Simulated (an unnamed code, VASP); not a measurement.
## Two plane-wave programs on Ga

Contents of POSCAR:

```
Ga
1.0
   -1.4040000000      1.4040000000      2.1621300000
    1.4040000000     -1.4040000000      2.1621300000
    1.4040000000      1.4040000000     -2.1621300000
Ga
1
Direct
    0.0000000000      0.0000000000      0.0000000000
```

File INCAR.step1:

```
SYSTEM = Ga
ALGO = Normal
EDIFF = 1E-4
ENCUT = 520
GGA = PE
ISMEAR = 0
LASPH = .True.
LCHARG = .False.
LREAL = .False.
LWAVE = .True.
NBANDS = 12
NELM = 60
PREC = Accurate
SIGMA = 0.15
```

File INCAR.step2:

```
SYSTEM = Ga
ALGO = Normal
EDIFF = 1E-6
ENCUT = 520
ISIF = 2
ISMEAR = 0
ISTART = 1
LASPH = .True.
LCHARG = .True.
LELF = .True.
LMIXTAU = .True.
LREAL = .False.
LVHAR = .True.
LWAVE = .False.
METAGGA = R2SCAN
NBANDS = 12
NELM = 60
PREC = Accurate
SIGMA = 0.15
```

Contents of KPOINTS:

```
k-points
0
Gamma
  24 24 24
  0 0 0
```

Input for the unnamed code:

```yaml
crystal:
  lattice:
    - [-1.404, 1.404, 2.16213]
    - [1.404, -1.404, 2.16213]
    - [1.404, 1.404, -2.16213]
  atoms:
    - { symbol: Ga, position: [0.0, 0.0, 0.0] }
basis:
  ecutwfc: 500
kpoints:
  mp_grid: { grid: [24, 24, 24] }
hamiltonian:
  xc: r2scan
scf:
  occupations: { method: gaussian, width: 0.15 }
output:
  forces: true
  stress: true
  eigenvalues: true
```

Change from the starting cell: strain +0.000 along x and y, -0.030 along z, atoms carried along.

Alike in both runs: task single point; functional r2SCAN; k mesh 24 × 24 × 24; occupations gaussian, width 0.15 eV; no spin polarisation.

|  | VASP | unnamed code |
| --- | --- | --- |
| version | VASP 6.6.1 | unnamed code |
| potentials or method | VASP PAW PBE potentials, release 64 (Ga_d) | scalar-relativistic, plane waves, PAW |
| plane-wave cutoff (eV) | 520 | 500 |
| valence electrons in the cell | 13 | 13 |

VASP gave:

```
gap on the k mesh at the Fermi level (eV)                     : none
pressure (GPa)                                                : 3.0
traceless stress, the component that is largest in VASP (GPa) : 0.03
```

Question: Which values does the unnamed code return?

Answer: gap on the k mesh at the Fermi level (eV): none; pressure (GPa): 3.0; traceless stress, the component that is largest in VASP (GPa): 0.07.

VASP's potentials were made for PBE, not for r2SCAN. A gap of «none» marks a metal or a gap that the smearing closes.

How long it took:

|  | unnamed code | VASP |
| --- | --- | --- |
| wall time | 27 s | not given |
| run on | 1 thread | 1 core |
| processor | Arm Neoverse V1 | Intel Xeon 8259CL |
| launch command | `dft run input.yaml --threads 1 --pin off --max-ram 2560MiB --backend cpu --events-out ev --progress --plain --runs-dir out` | `mpirun -np 1 vasp_std > vasp.out` |

Each time is that of a single run on a shared host, so it is rough. A time includes anything else that the run computed. The unnamed code was a development build. These times show the scale of the cost.
